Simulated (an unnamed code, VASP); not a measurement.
# GaN: VASP beside the unnamed code

Contents of INCAR:

```
SYSTEM = GaN
  PREC = Accurate
  ENCUT = 1330
  EDIFF = 1E-6
  ISMEAR = 0
  SIGMA = 0.05
  LREAL = .FALSE.
  LASPH = .TRUE.
  NELM = 120
  ALGO = Normal
  ISIF = 2
  LWAVE = .FALSE.
  LCHARG = .FALSE.
  NBANDS = 26
  GGA_COMPAT = .FALSE.
```

The input KPOINTS:

```
regular mesh
0
G
  12 12 6
  0 0 0
```

Contents of POSCAR:

```
GaN
1.0
    3.1799996605      0.0000000000      0.0000000000
   -1.5899998303      2.7539604900      0.0000000000
    0.0000000000      0.0000000000      5.1660000000
Ga N
2 2
Direct
    0.3333333333      0.6666666667      0.0000000000
    0.6666666667      0.3333333333      0.5000000000
    0.3333333333      0.6666666667      0.3750000000
    0.6666666667      0.3333333333      0.8750000000
```

Input for the unnamed code:

```yaml
crystal:
  lattice:
    - [3.1799996605, 0.0, 0.0]
    - [-1.5899998303, 2.75396049, 0.0]
    - [0.0, 0.0, 5.166]
  atoms:
    - { symbol: Ga, position: [0.3333333333, 0.6666666667, 0.0] }
    - { symbol: Ga, position: [0.6666666667, 0.3333333333, 0.5] }
    - { symbol: "N", position: [0.3333333333, 0.6666666667, 0.375] }
    - { symbol: "N", position: [0.6666666667, 0.3333333333, 0.875] }
basis:
  ecutwfc: 420
kpoints:
  mp_grid: { grid: [12, 12, 6] }
hamiltonian:
  xc: lda
scf:
  occupations: { method: gaussian, width: 0.05 }
output:
  forces: true
  stress: true
  eigenvalues: true
```

Alike in both runs: task single point; functional LDA; k mesh 12 × 12 × 6; occupations gaussian, width 0.05 eV; no spin polarisation.

|  | VASP | unnamed code |
| --- | --- | --- |
| version | VASP 6.6.1 | unnamed code |
| potentials or method | VASP PAW LDA potentials, release 64 (Ga_d, N_h) | scalar-relativistic, plane waves, PAW |
| plane-wave cutoff (eV) | 1330 | 420 |
| valence electrons in the cell | 36 | 36 |

VASP gave:

```
gap on the k mesh at the Fermi level (eV)                     : 1.99
least direct gap on the mesh (eV)                             : 1.99
pressure (GPa)                                                : -3.1
traceless stress, the component that is largest in VASP (GPa) : 1.45
rms of the force components (eV/Å)                            : 0.074
```

Q: Estimate the unnamed code's values.

A: gap on the k mesh at the Fermi level (eV): 1.97; least direct gap on the mesh (eV): 1.97; pressure (GPa): -4.5; traceless stress, the component that is largest in VASP (GPa): 1.42; rms of the force components (eV/Å): 0.073.

LDA's correlation is that of Perdew and Zunger in VASP and of Perdew and Wang (1992) in the unnamed code. Atom by atom the forces differ by 0.001 eV/Å (rms over components).

How long it took:

- unnamed code: 11 s of wall time on 1 thread (processor not recorded), started by `dft run input.yaml --threads 1 --pin off --max-ram 1228MiB --backend cpu --events-out ev --progress --plain --runs-dir out`.

Each run was timed once on a host shared with other jobs, which can slow it. A run may also have computed things that aren't shown. The unnamed code was a development build.
